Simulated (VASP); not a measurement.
Here is a VASP 6.6.1 calculation.

The input INCAR:

```
SYSTEM = Sn15O32
PREC = Accurate
ENCUT = 520
EDIFF = 1E-6
ISMEAR = 0
SIGMA = 0.05
LREAL = Auto
LASPH = .True.
NELM = 150
ALGO = Normal
ISIF = 2
LWAVE = .False.
LCHARG = .False.
ISPIN = 2
MAGMOM = 0 0 0 0 0 0 0 0 0 0 0 0 0 0 0 0 0.47 0 0 0 0 0.37 0.05 0.51 0.06 0 0 0.06 0 0.07 0.11 0.48 0 0.36 0.05 0 0 0 0 0.51 0.06 0.12 0.07 0.05 0 0 0
LORBIT = 11
GGA = PE
NBANDS = 234
LUSENCCL = .False.
```

The input KPOINTS:

```
Automatic mesh
0
Gamma
  2 2 1
  0 0 0
```

File POSCAR:

```
Sn15O32
1.0
    6.0002060000     -2.0000690000     -5.1236790000
   -2.0000690000      6.0002060000     -5.1236790000
    8.0002740000      8.0002740000     -0.0000010000
Sn O
15 32
Direct
    0.1217617975      0.3784825973      0.2495799478
    0.3768191865      0.1315192726      0.5002567756
    0.8814695075      0.6254486145      0.4985298046
    0.1296087531      0.3703514452      0.7499432104
    0.6263175445      0.8738581700      0.7495546265
    0.8741706246      0.6185192778      0.0015558453
    0.3690432594      0.1231269246     -0.0004104802
   -0.0127531763     -0.0096223561      0.0045843988
    0.4989703827      0.4971420263     -0.0010857725
    0.7430933423      0.2397342728      0.2535914884
    0.2599359225      0.7568709173      0.2463159362
    0.5095658802      0.5134233348      0.4953720057
    0.0034093361      0.0010972579      0.5002572127
    0.2502754369      0.7517450489      0.7493461343
    0.7485205493      0.2492871451      0.7502960740
    0.2021130591      0.2098168497      0.3987747683
    0.7095582041      0.7188342590      0.3936713151
    0.9586341966      0.4482698684      0.6465990244
    0.4585259542      0.9517235654      0.6455601846
    0.7054078356      0.6993653383      0.8973584301
    0.2080028313      0.1863381678      0.8911768855
    0.4598645781      0.9562167936      0.1426356989
    0.9395078829      0.4599803063      0.1592224799
    0.3617010052      0.6048045891      0.3808737630
    0.9225448587      0.1660215519      0.3505602162
    0.1681763595      0.9310939823      0.6073868648
    0.6760624569      0.4222343516      0.5991570173
    0.9161672837      0.1699312102      0.8546233079
    0.4210979401      0.6715625602      0.8517931017
    0.6731775926      0.4085275022      0.0969189142
    0.1560483041      0.9225848582      0.1117394481
    0.7814607048      0.7907703933      0.1062685784
    0.2903732031      0.2984507613      0.1003251386
    0.5436515440      0.0402666023      0.3574233764
    0.0400921122      0.5597865407      0.3409959252
    0.3136477048      0.2928990287      0.6083057273
    0.8007157302      0.7951479928      0.6017520136
    0.0515349519      0.5411323126      0.8534443762
    0.5487005702      0.0407588546      0.8544453043
    0.8917168785      0.1428079087      0.1147334701
    0.3322566626      0.5796437310      0.1470328280
    0.5794278804      0.3428366718      0.3894891376
    0.0931154447      0.8245918122      0.4044951312
    0.3283465880      0.5855272788      0.6437265188
    0.8274297163      0.0802789583      0.6461769303
    0.0787105709      0.8226560579      0.9019072746
    0.5705955607      0.3306054842      0.8933228668
```

Potentials or basis: VASP PAW PBE potentials, release 64 (Sn_d, O).

Command:

```bash
$ cat potpaw_PBE.64/Sn_d/POTCAR potpaw_PBE.64/O/POTCAR > POTCAR
$ mpirun -np 1 vasp_std > vasp.out
```

Task: What does it give for the band gap on the k mesh?

Result: 0.03 eV.

Task: What does it give for the largest force?

Result: 0.079 eV/Å.

Forces on the atoms (eV/Å):
```
Sn   0.009 -0.003  0.001
Sn  -0.004  0.028  0.007
Sn   0.031 -0.007 -0.016
Sn   0.012 -0.011  0.001
Sn  -0.005  0.010  0.002
Sn   0.007 -0.027  0.009
Sn  -0.023 -0.003 -0.007
Sn  -0.011  0.000 -0.020
Sn  -0.001 -0.008  0.017
Sn   0.013  0.004 -0.008
Sn  -0.010 -0.017  0.003
Sn  -0.006  0.009  0.024
Sn   0.008  0.005 -0.012
Sn  -0.001  0.000 -0.008
Sn   0.002  0.009  0.014
O    0.000  0.003 -0.025
O   -0.062  0.001 -0.049
O   -0.001 -0.002 -0.029
O   -0.005 -0.008 -0.024
O   -0.006 -0.007 -0.031
O   -0.003 -0.005 -0.014
O    0.050 -0.004 -0.032
O    0.002  0.002 -0.014
O   -0.003  0.001  0.009
O   -0.009 -0.004  0.021
O    0.003  0.005  0.027
O   -0.006 -0.003  0.015
O   -0.001  0.002  0.021
O    0.003  0.003  0.026
O    0.005 -0.006  0.018
O    0.002  0.006  0.027
O   -0.005  0.060  0.046
O    0.000 -0.003  0.022
O    0.001 -0.043  0.041
O   -0.003 -0.002  0.014
O    0.005  0.000  0.013
O    0.006 -0.001  0.023
O    0.000  0.005  0.027
O    0.004  0.007  0.023
O    0.002  0.006 -0.009
O    0.002  0.009 -0.025
O   -0.005  0.001 -0.024
O    0.006 -0.003 -0.021
O   -0.003  0.000 -0.018
O   -0.002 -0.007 -0.026
O    0.005  0.002 -0.020
O   -0.003 -0.001 -0.021
```

Caveat: the k points lie up to 0.62 Å⁻¹ apart; spin-orbit coupling is left out, which moves the levels of the heavy elements.

Cost: the PBE single point behind this (47 atoms in its input) needed 12 min of wall time on one NVIDIA H100 GPU, with one MPI rank of Intel Xeon Platinum 8481C (Sapphire Rapids). The host and GPU were shared, so the time is rough.
